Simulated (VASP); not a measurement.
Here is a VASP 6.6.1 calculation.

The input INCAR:

```
SYSTEM = AlN
ALGO = Normal
AMIX = 0.1
AMIX_MAG = 0.4
BMIX = 1E-4
BMIX_MAG = 1E-4
DIPOL = 0.5 0.5 0.500
EDIFF = 1E-6
ENCUT = 640
GGA = PS
GGA_COMPAT = .False.
IDIPOL = 3
ISIF = 2
ISMEAR = 0
LASPH = .True.
LCHARG = .False.
LDIPOL = .True.
LREAL = .False.
LWAVE = .False.
NBANDS = 36
NELM = 300
NELMDL = -8
PREC = Accurate
SIGMA = 0.05
```

KPOINTS

```
k-points
0
Gamma
  1 1 1
  0 0 0
```

The input POSCAR:

```
AlN
1.0
    3.1136926466      0.0000000000      0.0000000000
   -1.5568463233      2.6965369316      0.0000000000
    0.0000000000      0.0000000000     28.0466650089
N Al
6 6
Direct
    0.3333333333      0.6666666667      0.2674114729
    0.6666666667      0.3333333333      0.3562529901
    0.3333333333      0.6666666667      0.4450945074
    0.6666666667      0.3333333333      0.5339360246
    0.3333333333      0.6666666667      0.6227775418
    0.6666666667      0.3333333333      0.7116190591
    0.6666666667      0.3333333333      0.2883809409
    0.3333333333      0.6666666667      0.3772224582
    0.6666666667      0.3333333333      0.4660639754
    0.3333333333      0.6666666667      0.5549054926
    0.6666666667      0.3333333333      0.6437470099
    0.3333333333      0.6666666667      0.7325885271
```

Potentials or basis: VASP PAW PBE potentials, release 64 (N, Al).

Launch:

```console
$ cat potpaw_PBE.64/N/POTCAR potpaw_PBE.64/Al/POTCAR > POTCAR
$ mpirun -np 4 vasp_gam > vasp.out
```

Q: Predict the largest force.

A: 3.898 eV/Å.

Forces in eV/Å, atoms in the order of the input:
```
N    0.000  0.000  2.519
N    0.000  0.000  2.874
N    0.000  0.000  2.811
N    0.000  0.000  2.733
N    0.000  0.000  2.626
N    0.000  0.000  2.195
Al   0.000  0.000 -3.898
Al   0.000  0.000 -2.914
Al   0.000  0.000 -2.783
Al   0.000  0.000 -2.740
Al   0.000  0.000 -2.680
Al   0.000  0.000 -0.742
```

Caveat: the k points lie up to 2.33 Å⁻¹ apart, too coarse for converged energies, forces and pressures; the PAW data sets were made with another functional, which shifts forces and pressure a little.

Cost: the PBEsol single point behind this (12 atoms in its input) needed 2.2 min of wall time on 4 MPI ranks of Intel Xeon Platinum 8259CL (Skylake/Cascade Lake). The host was shared, so the time is rough.
